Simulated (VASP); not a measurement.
# GdSc2F3 (P6/mmm) in VASP: a series of runs

GdSc2F3 is run at these levels: PBE; tasks: single point.

All numbers are computed with VASP 6.6.1; they aren't measurements. Logs are shortened: lines on timing, memory, paths and dates and some standing lists are left out, and cuts for length are marked.

### 1 The cell of the first run

Symmetry: P6/mmm, No. 191, hexagonal system. The conventional cell has a = 4.180 Å, b = 4.180 Å, c = 7.978 Å, α = 90.00°, β = 90.00°, γ = 120.00°. Gd (site symmetry 6/mmm) has 6 F at 2.41 Å within 3.2 Å. Sc (site symmetry -6m2) has 3 F at 2.41 Å and 3 Sc at 2.41 Å within 3.2 Å. F (site symmetry -6m2) has 3 Gd at 2.41 Å and 3 F at 2.41 Å within 3.2 Å. F (site symmetry 6/mmm) has 6 Sc at 2.41 Å within 3.2 Å.

The cell was generated, and may not be a known phase.

### 2 Single point, PBE, collinear spin, ferromagnetic start

INCAR

```
SYSTEM = GdSc2F3
PREC = Accurate
ENCUT = 520
EDIFF = 1E-7
ISMEAR = 0
SIGMA = 0.1
LREAL = .FALSE.
LASPH = .TRUE.
NELM = 150
ALGO = Normal
ISIF = 2
LWAVE = .FALSE.
LCHARG = .FALSE.
ISPIN = 2
MAGMOM = 7 0 0 0 0 0
LORBIT = 11
LMAXMIX = 6
GGA = PE
NBANDS = 44
```

KPOINTS

```
regular mesh
0
G
  6 6 2
  0 0 0
```

POSCAR

```
GdSc2F3
1.0
    4.1799368400      0.0000000000      0.0000000000
   -2.0899684200      3.6199314900      0.0000000000
    0.0000000000      0.0000000000      7.9776079300
Gd Sc F
1 2 3
Direct
    0.0000000000      0.0000000000      0.0000000000
    0.3333333300      0.6666666700      0.5000000000
    0.6666666700      0.3333333300      0.5000000000
    0.3333333300      0.6666666700      0.0000000000
    0.6666666700      0.3333333300      0.0000000000
    0.0000000000      0.0000000000      0.5000000000
```

Potentials or basis: VASP PAW PBE potentials, release 64 (Gd, Sc_sv, F).

On the command line:

```console
> cat potpaw_PBE.64/Gd/POTCAR potpaw_PBE.64/Sc_sv/POTCAR potpaw_PBE.64/F/POTCAR > POTCAR
> mpirun -np 1 vasp_std > vasp.out
```

OUTCAR:

```text
SYSTEM = GdSc2F3
   PREC = Accurate
   ENCUT = 520
   EDIFF = 1E-7
   ISMEAR = 0
   LREAL = .FALSE.
   LASPH = .TRUE.
   NELM = 150
   ISIF = 2
   ISPIN = 2
   LORBIT = 11
   GGA = PE

 ion  position               nearest neighbor table
   1  0.000  0.000  0.000-   4 2.41   5 2.41   5 2.41   4 2.41   5 2.41   4 2.41
   2  0.333  0.667  0.500-   6 2.41   3 2.41   3 2.41   6 2.41   6 2.41   3 2.41
   3  0.667  0.333  0.500-   2 2.41   6 2.41   2 2.41   6 2.41   6 2.41   2 2.41
   4  0.333  0.667  0.000-   1 2.41   1 2.41   1 2.41
   5  0.667  0.333  0.000-   1 2.41   1 2.41   1 2.41
   6  0.000  0.000  0.500-   2 2.41   3 2.41   3 2.41   2 2.41   3 2.41   2 2.41

  LATTYP: Found a hexagonal cell.
 ALAT       =     4.1799368400
 C/A-ratio  =     1.9085474818

  Lattice vectors:

 A1 = (   4.1799368400,   0.0000000000,   0.0000000000)
 A2 = (  -2.0899684200,   3.6199314900,   0.0000000000)
 A3 = (   0.0000000000,   0.0000000000,   7.9776079300)

Analysis of symmetry for initial positions (statically):
=====================================================================
 Subroutine PRICEL returns:
 Original cell was already a primitive cell.

 Routine SETGRP: Setting up the symmetry group for a
 hexagonal supercell.

 Subroutine GETGRP returns: Found 24 space group operations
 (whereof 24 operations were pure point group operations)
 out of a pool of 24 trial point group operations.

The static configuration has the point symmetry D_6h.

Analysis of symmetry for dynamics (positions and initial velocities):
=====================================================================
 Subroutine PRICEL returns:
 Original cell was already a primitive cell.

 Routine SETGRP: Setting up the symmetry group for a
 hexagonal supercell.

 Subroutine GETGRP returns: Found 24 space group operations
 (whereof 24 operations were pure point group operations)
 out of a pool of 24 trial point group operations.

The dynamic configuration has the point symmetry D_6h.

Analysis of structural, dynamic, and magnetic symmetry:
=====================================================================
 Subroutine PRICEL returns:
 Original cell was already a primitive cell.

 Routine SETGRP: Setting up the symmetry group for a
[... 136 lines left out ...]
  energy-cutoff  :      520.00
  volume of cell :      120.71
 maximum number of plane-waves:      3282
 NGX is ok and might be reduce to    32

 number of electron      60.9999974 magnetization       9.0376388

 number of electron      60.9999974 magnetization      10.9271589

 Free energy of the ion-electron system (eV)
  ---------------------------------------------------
  ext. energy  EPLUGINS =         0.00000000
  ---------------------------------------------------
  free energy    TOTEN  =       -38.14408156 eV

  energy without entropy =      -38.10826920  energy(sigma->0) =      -38.12617538

 E-fermi :   3.0943     XC(G=0):  -9.1181

 val. band max:        3.0715573628   @ k =   0.3333   0.0000   0.0000
 cond. band min:       3.1123556874   @ k =   0.3333   0.0000   0.5000
 fundamental gap:      0.0407983246
 Fermi energy:         3.0943241315

 spin component 1

 k-point     1 :       0.0000    0.0000    0.0000
  band No.  band energies     occupation
      1     -47.0900      1.00000
      2     -46.3105      1.00000
      3     -42.8548      1.00000
      4     -26.4708      1.00000
      5     -26.4708      1.00000
      6     -25.6054      1.00000
[... 619 lines left out ...]
     41       5.4674      0.00000
     42       5.7166      0.00000
 Fermi energy:         3.0943241315

 spin component 2

 k-point     1 :       0.0000    0.0000    0.0000
  band No.  band energies     occupation
      1     -45.9791      1.00000
      2     -45.2318      1.00000
      3     -39.7915      1.00000
      4     -25.2419      1.00000
      5     -25.2419      1.00000
      6     -24.5439      1.00000
[... 619 lines left out ...]
     41       6.4075      0.00000
     42       6.5984      0.00000
 [bands above 42 left out]

------------------------ aborting loop because EDIFF is reached ----------------------------------------

  FORCE on cell =-STRESS in cart. coord.  units (eV):
  Direction    XX          YY          ZZ          XY          YZ          ZX
  --------------------------------------------------------------------------------------
  -------------------------------------------------------------------------------------
  Total        5.4026340      5.4026340     -1.3515939      0.0000000     -0.0000000      0.0000000
  in kB       71.7089508     71.7089508    -17.9396538      0.0000000     -0.0000000      0.0000000
  external PRESSURE =      41.8260826 kB  Pullay stress =       0.0000000 kB

 VOLUME and BASIS-vectors are now :
 -----------------------------------------------------------------------------
  energy-cutoff  :      520.00
  volume of cell :      120.71
      direct lattice vectors                 reciprocal lattice vectors
     4.179936840  0.000000000  0.000000000     0.239238065  0.138124161  0.000000000
    -2.089968420  3.619931490  0.000000000     0.000000000  0.276248322  0.000000000
     0.000000000  0.000000000  7.977607930     0.000000000  0.000000000  0.125350858

 POSITION                                       TOTAL-FORCE (eV/Angst)
 -----------------------------------------------------------------------------------
      0.00000      0.00000      0.00000        -0.000000     -0.000000      0.000000
     -0.00000      2.41329      3.98880        -0.000000     -0.000000      0.000000
      2.08997      1.20664      3.98880         0.000000      0.000000      0.000000
     -0.00000      2.41329      0.00000         0.000000     -0.000000     -0.000000
      2.08997      1.20664      0.00000         0.000000     -0.000000      0.000000
      0.00000      0.00000      3.98880        -0.000000     -0.000000      0.000000
 -----------------------------------------------------------------------------------
    total drift:                               -0.000000      0.000000      0.000000

  FREE ENERGIE OF THE ION-ELECTRON SYSTEM (eV)
  ---------------------------------------------------
  free  energy   TOTEN  =       -38.1440815583 eV

  energy  without entropy=      -38.1082692001  energy(sigma->0) =      -38.12617538

 total charge

# of ion       s       p       d       f       tot
--------------------------------------------------
    1        2.016   5.625   0.289   7.152  15.082
    2        2.206   6.051   1.597   0.000   9.853
    3        2.206   6.051   1.597   0.000   9.853
    4        1.740   4.363   0.000   0.000   6.103
    5        1.740   4.363   0.000   0.000   6.103
    6        1.751   4.315   0.000   0.000   6.067
--------------------------------------------------
tot         11.659  30.767   3.483   7.152  53.061

 magnetization (x)

# of ion       s       p       d       f       tot
--------------------------------------------------
    1       -0.004  -0.082   0.050   6.700   6.663
    2        0.093   0.062   1.351   0.000   1.506
    3        0.093   0.062   1.351   0.000   1.506
    4        0.001   0.009   0.000   0.000   0.010
    5        0.001   0.009   0.000   0.000   0.010
    6        0.008   0.059   0.000   0.000   0.067
--------------------------------------------------
tot          0.192   0.119   2.751   6.700   9.762
```

OSZICAR:

```text
N       E                     dE             d eps       ncg     rms          rms(c)
DAV:   1     0.859719375950E+03    0.85972E+03   -0.26655E+04  3740   0.575E+03
DAV:   2     0.151451285196E+03   -0.70827E+03   -0.66199E+03  3444   0.105E+03
[... 13 lines left out ...]
DAV: 112    -0.381440810551E+02   -0.16229E-05   -0.29425E-06  3236   0.176E-02    0.305E-02
DAV: 113    -0.381440811842E+02   -0.12912E-06   -0.80281E-07  2988   0.784E-03    0.331E-02
DAV: 114    -0.381440809572E+02    0.22700E-06   -0.75406E-07  2524   0.101E-02    0.324E-02
DAV: 115    -0.381440813733E+02   -0.41612E-06   -0.66985E-08  2016   0.367E-03    0.367E-02
DAV: 116    -0.381440815138E+02   -0.14046E-06   -0.72521E-08  1688   0.293E-03    0.362E-02
DAV: 117    -0.381440815583E+02   -0.44552E-07   -0.78978E-08  1592   0.349E-03
   1 F= -.38144082E+02 E0= -.38126175E+02  d E =-.358124E-01  mag=    10.9273
```

stdout:

```text
POSCAR found type information on POSCAR GdScF
 POSCAR found :  3 types and       6 ions
 scaLAPACK will be used
 LDA part: xc-table for (Slater+PW92), standard interpolation
 POSCAR, INCAR and KPOINTS ok, starting setup
 FFT: planning ... GRIDC
 FFT: planning ... GRID_SOFT
 FFT: planning ... GRID
 WAVECAR not read
 entering main loop
```

Wall time 13 min (1 thread of Intel Xeon 6975P-C (Granite Rapids), shared host); peak memory 0.36 GiB.

Results:

```yaml
Free_energy: -38.1441 eV
Pressure: 4.2 GPa
Net_moment: 10.93 μB per cell
Site_moments: Gd +6.66; Sc +1.51; F +0.01, +0.07 (each value once) μB
Valence_electrons_inside_the_program's_atomic_spheres: Gd 15.08; Sc 9.85; F 6.10, 6.07 (each value once)
```

Levels at points of the mesh, in eV from the Fermi level:
Spin up:
```
           k point  band 33  band 34  band 35  band 36  band 37  band 38  band 39  band 40
(0.00, 0.00, 0.00)    -0.42    -0.42    -0.26     0.05     0.96     0.96     2.09     2.09
(0.50, 0.00, 0.00)    -1.14    -0.44    -0.32    -0.31    -0.24     0.20     1.18     1.99
(0.00, 0.00, 0.50)    -1.39    -0.42    -0.42    -0.11     0.96     0.96     2.25     2.25
(0.50, 0.00, 0.50)    -1.10    -0.72    -0.27    -0.24     0.23     0.64     1.19     1.50
```
Spin down:
```
           k point  band 21  band 22  band 23  band 24  band 25  band 26  band 27  band 28  band 29  band 30
(0.00, 0.00, 0.00)    -6.47    -5.27    -4.87    -4.87    -1.99     0.16     0.16     0.17     0.17     0.23
(0.50, 0.00, 0.00)    -6.37    -5.74    -5.68    -5.45     0.02     0.08     0.13     0.21     0.24     0.26
(0.00, 0.00, 0.50)    -6.52    -5.28    -4.87    -4.87    -1.19    -0.63     0.16     0.16     0.17     0.17
(0.50, 0.00, 0.50)    -6.38    -5.75    -5.68    -5.45     0.07     0.11     0.11     0.21     0.24     0.26
```

Caveat: the k points lie up to 0.39 Å⁻¹ apart; spin-orbit coupling is left out, which moves the levels of the heavy elements; a cell with one magnetic atom can't hold antiferromagnetic order, which such compounds often take; semilocal functionals describe open f shells poorly, which spoils levels, moments and volumes.

### 3 Single point, PBE, collinear spin, ferromagnetic start

This run uses another cell than the first one, of 22.62 Å³/atom.

INCAR

```
PREC = Accurate ; ENCUT = 520
EDIFF = 1E-7 ; ISMEAR = 0
SIGMA = 0.1 ; LREAL = F
LASPH = T ; NELM = 150
ALGO = Normal ; ISIF = 2
LWAVE = F ; LCHARG = T
ISPIN = 2 ; MAGMOM = 7 0 0 0 0 0
LORBIT = 11 ; LMAXMIX = 6
GGA = PE ; LELF = T
LVHAR = T ; NBANDS = 44
```

KPOINTS

```
regular mesh
0
Gamma
  6 6 2
```

POSCAR

```
GdSc2F3
1.0
    6.0804861112      0.0000000000      0.0000000000
   -3.0402430556      5.2658554397      0.0000000000
    0.0000000000      0.0000000000      4.2379006133
Gd Sc F
1 2 3
Direct
    0.0000000000      0.0000000000      0.0000000000
    0.3333333333      0.6666666667      0.5000000000
    0.6666666667      0.3333333333      0.5000000000
    0.3333333333      0.6666666667      0.0000000000
    0.6666666667      0.3333333333      0.0000000000
    0.0000000000      0.0000000000      0.5000000000
```

Potentials or basis: VASP PAW PBE potentials, release 64 (Gd, Sc_sv, F).

On the command line:

```console
> cat potpaw_PBE.64/Gd/POTCAR potpaw_PBE.64/Sc_sv/POTCAR potpaw_PBE.64/F/POTCAR > POTCAR
> mpirun -np 1 vasp_std > vasp.out
```

OUTCAR:

```text
PREC = Accurate
   ENCUT = 520
   EDIFF = 1E-7
   ISMEAR = 0
   LREAL = F
   LASPH = T
   NELM = 150
   ISIF = 2
   ISPIN = 2
   LORBIT = 11
   GGA = PE

 ion  position               nearest neighbor table
   1  0.000  0.000  0.000-   6 2.12   6 2.12
   2  0.333  0.667  0.500-   4 2.12   4 2.12
   3  0.667  0.333  0.500-   5 2.12   5 2.12
   4  0.333  0.667  0.000-   2 2.12   2 2.12
   5  0.667  0.333  0.000-   3 2.12   3 2.12
   6  0.000  0.000  0.500-   1 2.12   1 2.12

  LATTYP: Found a hexagonal cell.
 ALAT       =     6.0804861112
 C/A-ratio  =     0.6969674029

  Lattice vectors:

 A1 = (   6.0804861112,   0.0000000000,   0.0000000000)
 A2 = (  -3.0402430556,   5.2658554397,   0.0000000000)
 A3 = (   0.0000000000,   0.0000000000,   4.2379006133)

Analysis of symmetry for initial positions (statically):
=====================================================================
 Subroutine PRICEL returns:
 Original cell was already a primitive cell.

 Routine SETGRP: Setting up the symmetry group for a
 hexagonal supercell.

 Subroutine GETGRP returns: Found 24 space group operations
 (whereof 24 operations were pure point group operations)
 out of a pool of 24 trial point group operations.

The static configuration has the point symmetry D_6h.

Analysis of symmetry for dynamics (positions and initial velocities):
=====================================================================
 Subroutine PRICEL returns:
 Original cell was already a primitive cell.

 Routine SETGRP: Setting up the symmetry group for a
 hexagonal supercell.

 Subroutine GETGRP returns: Found 24 space group operations
 (whereof 24 operations were pure point group operations)
[... 167 lines left out ...]
 Fermi energy:         3.0057604226

 spin component 1

 k-point     1 :       0.0000    0.0000    0.0000
  band No.  band energies     occupation
      1     -47.5751      1.00000
      2     -47.5642      1.00000
      3     -43.0267      1.00000
      4     -26.4594      1.00000
      5     -26.4462      1.00000
      6     -26.0961      1.00000
[... 619 lines left out ...]
     41       4.3617      0.00000
     42       4.3617      0.00000
 Fermi energy:         3.0057604226

 spin component 2

 k-point     1 :       0.0000    0.0000    0.0000
  band No.  band energies     occupation
      1     -47.8547      1.00000
      2     -47.8434      1.00000
      3     -40.0031      1.00000
      4     -26.5456      1.00000
      5     -26.5320      1.00000
      6     -26.4798      1.00000
[... 619 lines left out ...]
     41       4.6970      0.00000
     42       4.7592      0.00000
 [bands above 42 left out]

------------------------ aborting loop because EDIFF is reached ----------------------------------------

  FORCE on cell =-STRESS in cart. coord.  units (eV):
  Direction    XX          YY          ZZ          XY          YZ          ZX
  --------------------------------------------------------------------------------------
  -------------------------------------------------------------------------------------
  Total        0.0671410      0.0671410      0.4326788      0.0000000      0.0000000     -0.0000000
  in kB        0.7927574      0.7927574      5.1087917      0.0000000      0.0000000     -0.0000000
  external PRESSURE =       2.2314355 kB  Pullay stress =       0.0000000 kB

 VOLUME and BASIS-vectors are now :
 -----------------------------------------------------------------------------
  energy-cutoff  :      520.00
  volume of cell :      135.69
      direct lattice vectors                 reciprocal lattice vectors
     6.080486111  0.000000000  0.000000000     0.164460535  0.094951334  0.000000000
    -3.040243056  5.265855440  0.000000000     0.000000000  0.189902669  0.000000000
     0.000000000  0.000000000  4.237900613     0.000000000  0.000000000  0.235965892

 POSITION                                       TOTAL-FORCE (eV/Angst)
 -----------------------------------------------------------------------------------
      0.00000      0.00000      0.00000        -0.000000      0.000000      0.000000
     -0.00000      3.51057      2.11895        -0.000000      0.000000      0.000000
      3.04024      1.75529      2.11895         0.000000      0.000000     -0.000000
     -0.00000      3.51057      0.00000        -0.000000     -0.000000      0.000000
      3.04024      1.75529      0.00000         0.000000      0.000000      0.000000
      0.00000      0.00000      2.11895        -0.000000      0.000000      0.000000
 -----------------------------------------------------------------------------------
    total drift:                               -0.000000      0.000000      0.000000

  FREE ENERGIE OF THE ION-ELECTRON SYSTEM (eV)
  ---------------------------------------------------
  free  energy   TOTEN  =       -41.3151640497 eV

  energy  without entropy=      -41.2847973617  energy(sigma->0) =      -41.29998071

 total charge

# of ion       s       p       d       f       tot
--------------------------------------------------
    1        2.056   5.619   0.318   7.249  15.243
    2        2.249   6.063   0.954   0.000   9.267
    3        2.249   6.063   0.954   0.000   9.267
    4        1.742   4.342   0.000   0.000   6.084
    5        1.742   4.342   0.000   0.000   6.084
    6        1.752   4.381   0.000   0.000   6.133
--------------------------------------------------
tot         11.791  30.810   2.227   7.249  52.078

 magnetization (x)

# of ion       s       p       d       f       tot
--------------------------------------------------
    1        0.022  -0.078   0.080   6.575   6.600
    2       -0.010  -0.012  -0.312   0.000  -0.334
    3       -0.010  -0.012  -0.312   0.000  -0.334
    4        0.002   0.012   0.000   0.000   0.014
    5        0.002   0.012   0.000   0.000   0.014
    6       -0.001   0.013   0.000   0.000   0.012
--------------------------------------------------
tot          0.006  -0.065  -0.545   6.575   5.971
```

OSZICAR:

```text
N       E                     dE             d eps       ncg     rms          rms(c)
DAV:   1     0.840854348033E+03    0.84085E+03   -0.26208E+04  3832   0.552E+03
DAV:   2     0.139250447589E+03   -0.70160E+03   -0.66295E+03  3568   0.104E+03
DAV:   3    -0.255893625842E+02   -0.16484E+03   -0.15666E+03  4028   0.270E+02
[... 34 lines left out ...]
DAV:  38    -0.413151515025E+02   -0.81708E-05   -0.14993E-05  4376   0.360E-02    0.874E-01
DAV:  39    -0.413151792006E+02   -0.27698E-04   -0.39824E-05  3860   0.287E-02    0.936E-01
DAV:  40    -0.413151599951E+02    0.19206E-04   -0.64243E-05  3912   0.935E-02    0.947E-01
DAV:  41    -0.413151640005E+02   -0.40055E-05   -0.85551E-06  4260   0.137E-02    0.958E-01
DAV:  42    -0.413151640497E+02   -0.49117E-07   -0.55991E-07  2896   0.555E-03
   1 F= -.41315164E+02 E0= -.41299981E+02  d E =-.303667E-01  mag=     6.0512
```

Wall time 5.8 min (1 thread of Intel Xeon 6975P-C (Granite Rapids), shared host); peak memory 0.39 GiB.

What came out:

- Free energy: -41.3152 eV
- Pressure: 0.2 GPa
- Net moment: 6.05 μB per cell
- Site moments: Gd +6.60; Sc -0.33; F +0.01 μB
- Valence electrons inside the program's atomic spheres: Gd 15.24; Sc 9.27; F 6.08, 6.13 (each value once)

Caveat: the k points lie up to 0.74 Å⁻¹ apart; spin-orbit coupling is left out, which moves the levels of the heavy elements; a cell with one magnetic atom can't hold antiferromagnetic order, which such compounds often take; semilocal functionals describe open f shells poorly, which spoils levels, moments and volumes.
